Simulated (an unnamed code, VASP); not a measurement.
# SiO2: VASP beside the unnamed code

```
Si O
1.0
    -2.47196    2.47196    3.65784
     2.47196   -2.47196    3.65784
     2.47196    2.47196   -3.65784
Si O
2 4
Direct
  0.00000 0.00000 0.00000
  0.75000 0.25000 0.50000
  0.97336 0.62500 0.84836
  0.37500 0.22336 0.34836
  0.77664 0.12500 0.15164
  0.87500 0.02664 0.65164
```

Alike in both runs: task single point; functional HSE06; k mesh 4 × 4 × 4; no spin polarisation.

```csv
,VASP,unnamed code
version,VASP 6.6.1,unnamed code
potentials or method,"VASP PAW PBE potentials, release 64 (Si, O)","plane waves, PAW"
plane-wave cutoff (eV),520,420
occupations,"gaussian, width 0.01 eV",fixed
valence electrons in the cell,32,32
```

|  | VASP | unnamed code | unnamed code less VASP |
| --- | --- | --- | --- |
| gap on the k mesh at the Fermi level (eV) | 7.72 | 7.72 | -0.001 |
| pressure (GPa) | -0.1 | 0.0 | +0.05 |
| rms of the force components (eV/Å) | 0.037 | 0.029 | -0.0079 |

Atom by atom the forces differ by 0.008 eV/Å (rms over components). The unnamed code's warnings: stress exchange threshold loose, stress scf threshold loose.

Cost of the runs:

- unnamed code: 24 s of wall time on 1 NVIDIA H100 GPU, with 2 threads of an AMD EPYC 7R13 (Zen 3).

Each time is that of a single run on a host shared with other jobs, which can slow it. A time includes anything else that the run computed. The unnamed code was a development build. These times show the scale of the cost.
